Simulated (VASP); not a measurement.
A run of VASP 6.6.1:

File INCAR:

```
  PREC = Accurate
  ENCUT = 420
  EDIFF = 1E-6
  ISMEAR = -1
  SIGMA = 0.01
  LREAL = Auto
  LASPH = T
  NELM = 120
  ALGO = Normal
  ISIF = 2
  LWAVE = F
  LCHARG = F
  GGA = PE
  NBANDS = 82
  NELECT = 120.0
  GGA_COMPAT = F
```

The input KPOINTS:

```
Automatic mesh
0
Gamma
  1 1 1
```

Contents of POSCAR:

```
B16As15
1.0
   -4.8093418000      4.8093418000     -4.8093418000
    4.8093418000      4.8093418000      4.8093418000
    4.8093418000     -4.8093418000     -4.8093418000
B As
16 15
Direct
   -0.0073247029     -0.0229785082      0.7295523267
   -0.0017328775      0.2484162178      0.5054936000
    0.0068935629      0.4981378117      0.2574856501
    0.0366977452      0.7500436962      0.0330318590
    0.2589322098      0.0020379088      0.5096286773
    0.2886852417      0.2896766456      0.2931328358
    0.2547679186      0.4935319839     -0.0012552653
    0.2343867512      0.7499031364      0.7536003160
    0.5115064810      0.0068030099      0.2553234000
    0.4999669601      0.2517761370      0.0074115132
    0.4539849923      0.4976981466      0.7388390445
    0.5030143626      0.7499620842      0.4965945652
    0.7059558545      0.0022741158     -0.0090627786
    0.7489810768      0.2104399192      0.7534516470
    0.7658369176      0.5233829502      0.5030962865
    0.7474532170      0.7500754053      0.2267231246
   -0.1528425366     -0.2513491555     -0.1897261700
    0.0001052119      0.2417060480      0.7570998593
    0.0000040546      0.4969855750      0.5035782651
    0.0052991659      0.7502215792      0.2600005473
    0.2532517028      0.0030694429      0.7568933861
    0.2401416967      0.2370338910      0.4955504514
    0.2516142646      0.4980041136      0.2488034849
    0.2648541220      0.7501212536      0.0082295045
    0.5037052056      0.0020399881      0.5008750886
    0.5086678389      0.2586176137      0.2656536077
    0.5029831733      0.4945397102     -0.0083357560
    0.4817431566      0.7499429548      0.7401458761
    0.7586523586      0.0056864330      0.2471224857
    0.7530327747      0.2630995160      0.0084873360
    0.7388596294      0.7501344571      0.4691241741
```

Potentials or basis: VASP PAW PBE potentials, release 64 (B, As).

Launch:

```console
$ cat potpaw_PBE.64/B/POTCAR potpaw_PBE.64/As/POTCAR > POTCAR
$ mpirun -np 1 vasp_gam > vasp.out
```

Hardware: 1 thread of Intel Xeon 8259CL, on a shared host.

Problem. Estimate the wall time of this run.

Solution. Run time: 2.7 min on 1 thread of Intel Xeon 8259CL, on a shared host, peak memory 0.38 GiB. Counts: scf iterations 15, k points 1.
